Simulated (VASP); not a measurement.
# BN (Fmm2) in VASP: elastic constants with PBE+D3(BJ)

Aim: the elastic constants of BN with PBE+D3(BJ).

All numbers are computed with VASP 6.6.1; they aren't measurements. Logs are shortened: lines on timing, memory, paths and dates and some standing lists are left out, and cuts for length are marked.

### Step 1. The cell of the first run

The structure is orthorhombic, space group Fmm2 (No. 42). Conventional cell: a = 2.508 Å, b = 6.673 Å, c = 4.338 Å, α = 90.00°, β = 90.00°, γ = 90.00°. Within 1.9 Å of B (site symmetry mm2) lie 3 N at 1.45 Å. Within 1.9 Å of N (site symmetry mm2) lie 3 B at 1.45 Å.

### Step 2. Elastic constants, PBE+D3(BJ)

File INCAR:

```
SYSTEM = BN
PREC = Accurate
ENCUT = 600
EDIFF = 1E-8
ISMEAR = 0
SIGMA = 0.01
LREAL = .FALSE.
LASPH = .TRUE.
NELM = 100
ALGO = Normal
ISIF = 3
LWAVE = .FALSE.
LCHARG = .TRUE.
GGA = PE
IVDW = 12
IBRION = 6
NFREE = 2
POTIM = 0.015
NSW = 1
```

File KPOINTS:

```
regular mesh
0
G
  12 12 12
  0 0 0
```

File POSCAR:

```
BN
1.0
    0.0000000000      3.3364789381      2.1688078532
    1.2538423048      0.0000000000      2.1688078532
    1.2538423048      3.3364789381      0.0000000000
B N
1 1
Direct
    0.0001075953      0.0001075953      0.9998924047
    0.6665923947      0.6665923947      0.3334076053
```

Potentials or basis: VASP PAW PBE potentials, release 64 (B, N).

Launch:

```sh
$ cat potpaw_PBE.64/B/POTCAR potpaw_PBE.64/N/POTCAR > POTCAR
$ mpirun -np 1 vasp_std > vasp.out
```

OUTCAR:

```text
SYSTEM = BN
   PREC = Accurate
   ENCUT = 600
   EDIFF = 1E-8
   ISMEAR = 0
   LREAL = .FALSE.
   LASPH = .TRUE.
   NELM = 100
   ISIF = 3
   GGA = PE
   IVDW = 12
   IBRION = 6
   NFREE = 2
   POTIM = 0.015
   NSW = 1
 IVDW          = 12

 ion  position               nearest neighbor table
   1  0.000  0.000  1.000-   2 1.45   2 1.45   2 1.45
   2  0.667  0.667  0.333-   1 1.45   1 1.45   1 1.45

  LATTYP: Found a face centered orthorhombic cell.
 ALAT       =     2.5076846096
 B/A-ratio  =     1.7297293646
 C/A-ratio  =     2.6610036408

  Lattice vectors:

 A1 = (  -0.0000000000,   3.3364789381,   2.1688078532)
 A2 = (  -1.2538423048,   3.3364789381,   0.0000000000)
 A3 = (  -1.2538423048,   0.0000000000,   2.1688078532)

Analysis of symmetry for initial positions (statically):
=====================================================================
 Subroutine PRICEL returns:
 Original cell was already a primitive cell.

 Routine SETGRP: Setting up the symmetry group for a
 face centered orthorhombic supercell.

 Subroutine GETGRP returns: Found  4 space group operations
 (whereof  4 operations were pure point group operations)
 out of a pool of  8 trial point group operations.

The static configuration has the point symmetry C_2v.

Analysis of symmetry for dynamics (positions and initial velocities):
=====================================================================
 Subroutine PRICEL returns:
 Original cell was already a primitive cell.

 Routine SETGRP: Setting up the symmetry group for a
 face centered orthorhombic supercell.

 Subroutine GETGRP returns: Found  4 space group operations
 (whereof  4 operations were pure point group operations)
 out of a pool of  8 trial point group operations.

The dynamic configuration has the point symmetry C_2v.

 Subroutine INISYM returns: Found  4 space group operations
 (whereof  4 operations are pure point group operations),
 and found     1 'primitive' translations

----------------------------------------------------------------------------------------

                                     Primitive cell

  volume of cell :      18.1461

  direct lattice vectors                    reciprocal lattice vectors
     0.000000000  3.336478938  2.168807853    -0.398774230  0.149858581  0.230541401
     1.253842305  0.000000000  2.168807853     0.398774230 -0.149858581  0.230541401
     1.253842305  3.336478938  0.000000000     0.398774230  0.149858581 -0.230541401

  length of vectors
     3.979424482  2.505164272  3.564296877     0.484383958  0.484383958  0.484383958

  position of ions in fractional coordinates (direct lattice)
     0.000107595  0.000107595  0.999892405
     0.666592395  0.666592395  0.333407605

  ion indices of the primitive-cell ions
   primitive index   ion index
                 1           1
                 2           2

----------------------------------------------------------------------------------------

 KPOINTS: regular mesh

Automatic generation of k-mesh.
 Grid dimensions read from file:
 generate k-points for:   12   12   12

 Generating k-lattice:

  Cartesian coordinates                     Fractional coordinates (reciprocal lattice)
    -0.033231186  0.012488215  0.019211783     0.083333333  0.000000000  0.000000000
     0.033231186 -0.012488215  0.019211783     0.000000000  0.083333333  0.000000000
     0.033231186  0.012488215 -0.019211783     0.000000000  0.000000000  0.083333333

[... 87 lines left out ...]
 finite differences with symmetry
 non-spin polarized calculation
 Gauss-broadening in eV      SIGMA  =   0.01
  energy-cutoff  :      600.00
  volume of cell :       18.15
 maximum number of plane-waves:       626
   NGX = 15   NGY =  9   NGZ = 15

--------------------------------------- Ionic step        1  -------------------------------------------

 number of electron       8.0000000 magnetization

 Free energy of the ion-electron system (eV)
  ---------------------------------------------------
  ext. energy  EPLUGINS =         0.00000000
  ---------------------------------------------------
  free energy    TOTEN  =       -17.57865151 eV

  energy without entropy =      -17.57865151  energy(sigma->0) =      -17.57865151

------------------------ aborting loop because EDIFF is reached ----------------------------------------

 Edisp (eV)   -0.28027

 E8    (eV) :    -0.0821
[... 105 lines left out ...]
  FREE ENERGIE OF THE ION-ELECTRON SYSTEM (eV)
  ---------------------------------------------------
  free  energy   TOTEN  =       -17.8470660732 eV

  energy  without entropy=      -17.8470660732  energy(sigma->0) =      -17.84706607

 E-fermi :   2.3506     XC(G=0):  -9.9943

 val. band max:        2.2745110167   @ k =   0.5000  -0.3333   0.1667
 cond. band min:       5.8118512211   @ k =   0.0000   0.5000   0.5000
 fundamental gap:      3.5373402044
 Fermi energy:         2.3505673713

 k-point     1 :       0.0000    0.0000    0.0000
  band No.  band energies     occupation
      1     -15.5216      2.00000
      2      -1.8621      2.00000
      3       0.7529      2.00000
      4       0.8297      2.00000
      5       7.3312      0.00000
      6      13.3134      0.00000
      7      13.7675      0.00000
      8      15.0088      0.00000
[... 243 lines left out ...]
 k-point    24 :      -0.4167    0.1667    0.0000
  band No.  band energies     occupation
      1     -12.1096      2.00000
      2      -6.3161      2.00000
      3      -3.3432      2.00000
      4       1.6391      2.00000
      5       6.8906      0.00000
      6      13.3909      0.00000
      7      15.5769      0.00000
      8      17.5915      0.00000

 [... further k-points ...]

[... ionic steps 4 to 22 ...]

--------------------------------------- Ionic step       23  -------------------------------------------

 number of electron       8.0000000 magnetization

------------------------ aborting loop because EDIFF is reached ----------------------------------------
[... 75 lines left out ...]
--------------------------------------- Ionic step       25  -------------------------------------------

 number of electron       8.0000000 magnetization

 Free energy of the ion-electron system (eV)
  ---------------------------------------------------
  ext. energy  EPLUGINS =         0.00000000
  ---------------------------------------------------
  free energy    TOTEN  =       -17.57410221 eV

  energy without entropy =      -17.57410221  energy(sigma->0) =      -17.57410221

 E-fermi :   2.4481     XC(G=0): -10.0396

 val. band max:        2.3536416232   @ k =   0.5000  -0.3333   0.1667
 cond. band min:       6.1048275134   @ k =   0.0000   0.5000   0.5000
 fundamental gap:      3.7511858902
 Fermi energy:         2.4480898481

 k-point     1 :       0.0000    0.0000    0.0000
  band No.  band energies     occupation
      1     -15.5587      2.00000
      2      -1.8912      2.00000
      3       0.7383      2.00000
      4       1.0820      2.00000
      5       7.4337      0.00000
      6      13.5496      0.00000
      7      14.1247      0.00000
      8      15.3475      0.00000
[... 286 lines left out ...]
  FREE ENERGIE OF THE ION-ELECTRON SYSTEM (eV)
  ---------------------------------------------------
  free  energy   TOTEN  =       -17.8543703642 eV

  energy  without entropy=      -17.8543703642  energy(sigma->0) =      -17.85437036

 INTERNAL STRAIN TENSORS FROM STRAINED CELLS
 ============================================

 INTERNAL STRAIN TENSOR FOR ION    1 for displacements in x,y,z  (eV/Angst):
          X           Y           Z          XY          YZ          ZX
  --------------------------------------------------------------------------------
  x     0.00000     0.00000     0.00000     0.00000     0.00000    12.36905
  y     0.00000     0.00000     0.00000    -0.00000    -0.23829     0.00000
  z    12.40805    -0.13875   -12.43393    -0.00132     0.00018    -0.00071

 INTERNAL STRAIN TENSORS FROM DISPLACED ATOMS
 ============================================

 INTERNAL STRAIN TENSOR FOR ION    1 for displacements in x,y,z  (eV/Angst):
          X           Y           Z          XY          YZ          ZX
  --------------------------------------------------------------------------------
  x     0.00000     0.00000     0.00000     0.00000     0.00000    12.37667
  y     0.00000     0.00000     0.00000     0.00000    -0.23833     0.00000
  z    12.36363    -0.13747   -12.37443     0.00000     0.00000     0.00000

 INTERNAL STRAIN TENSOR FOR ION    2 for displacements in x,y,z  (eV/Angst):
          X           Y           Z          XY          YZ          ZX
  --------------------------------------------------------------------------------
  x     0.00000     0.00000     0.00000     0.00000     0.00000   -12.37477
  y     0.00000     0.00000     0.00000     0.00000     0.23881     0.00000
  z   -12.36415     0.13503    12.36994     0.00000     0.00000     0.00000

 Eigenvectors and eigenvalues of the dynamical matrix
 ----------------------------------------------------

   1 f  =   40.607893 THz   255.146919 2PiTHz 1354.533521 cm-1   167.940677 meV
             X         Y         Z           dx          dy          dz
      1.253842  3.336479  0.000467     0.751189    0.000000    0.000000
      1.253842  3.336479  2.891422    -0.660087    0.000000    0.000000
[... 21 lines left out ...]
   6 f/i=    0.000190 THz     0.001193 2PiTHz    0.006333 cm-1     0.000785 meV
             X         Y         Z           dx          dy          dz
      1.253842  3.336479  0.000467     0.000002    0.660095    0.000005
      1.253842  3.336479  2.891422     0.000002    0.751182    0.000006

--------------------------------------------------------------------------------------------------------

 ELASTIC MODULI CONTR FROM IONIC RELAXATION (kBar)
 Direction    XX          YY          ZZ          XY          YZ          ZX
 --------------------------------------------------------------------------------
 XX        -328.0676      3.6153    328.2877      0.0000     -0.0000     -0.0000
 YY           3.6153     -0.0398     -3.6177      0.0000      0.0000      0.0000
 ZZ         328.2877     -3.6177   -328.5079      0.0000      0.0000      0.0000
 XY           0.0000      0.0000      0.0000      0.0000      0.0000      0.0000
 YZ          -0.0000      0.0000      0.0000      0.0000     -0.3956      0.0000
 ZX          -0.0000      0.0000      0.0000      0.0000      0.0000   -328.5388
 --------------------------------------------------------------------------------

 TOTAL ELASTIC MODULI (kBar)
 Direction    XX          YY          ZZ          XY          YZ          ZX
 --------------------------------------------------------------------------------
 XX        8731.7410      0.1975   1976.2345      0.0000     -0.0000     -0.0000
 YY           0.1975    281.5244    -88.2934      0.0000      0.0000      0.0000
 ZZ        1976.2345    -88.2934   8785.0276      0.0000      0.0000      0.0000
 XY           0.0000      0.0000      0.0000     87.4306      0.0000      0.0000
 YZ          -0.0000      0.0000      0.0000      0.0000    -33.6688      0.0000
 ZX          -0.0000      0.0000      0.0000      0.0000      0.0000   3390.1007
 --------------------------------------------------------------------------------
```

Wall time 13 min (1 thread of Intel Xeon 6975P-C, shared host); peak memory 0.33 GiB.

Results:

| Property | Result |
| --- | --- |
| Voigt bulk modulus | 240 GPa |
| Highest phonon frequency at Γ, LO-TO splitting left out | 1355 cm⁻¹ |
| Dispersion energy per atom | -0.140 eV |

Phonon frequencies in cm⁻¹ (negative: imaginary):
| q point | frequencies |
| --- | --- |
| (0.000, 0.000, 0.000) | 0 0 0 752 1354 1355 |

Elastic tensor in Voigt notation (GPa, in the Cartesian axes of the cell as first typed):
```
873   0 198   0   0   0
  0  28  -9   0   0   0
198  -9 878   0   0   0
  0   0   0  -3   0   0
  0   0   0   0 339   0
  0   0   0   0   0   9
```

Clamped-ion elastic tensor (GPa):
```
906   0 165   0   0   0
  0  28  -9   0   0   0
165  -9 911   0   0   0
  0   0   0  -3   0   0
  0   0   0   0 372   0
  0   0   0   0   0   9
```

Pressure term: the cell is under a tension of 0.10 GPa (a pressure of −0.10 GPa), the mean of the first three numbers on the first "in kB" line of OUTCAR. By convention, VASP's IBRION = 6 tables give the curvature of the energy in logarithmic strain, while the moduli and stability follow from the slopes of stress against strain. In a stressed cell the two differ by the pressure in the nine constants of the upper-left block (C11, C12, …, C33). So 0.10 GPa was taken from those nine, and the others, such as C44, are unchanged. The table in the OUTCAR excerpt is as VASP printed it.

Caveat: the elastic tensor has a negative eigenvalue, so either the cell is unstable as it stands or the mesh is too thin.
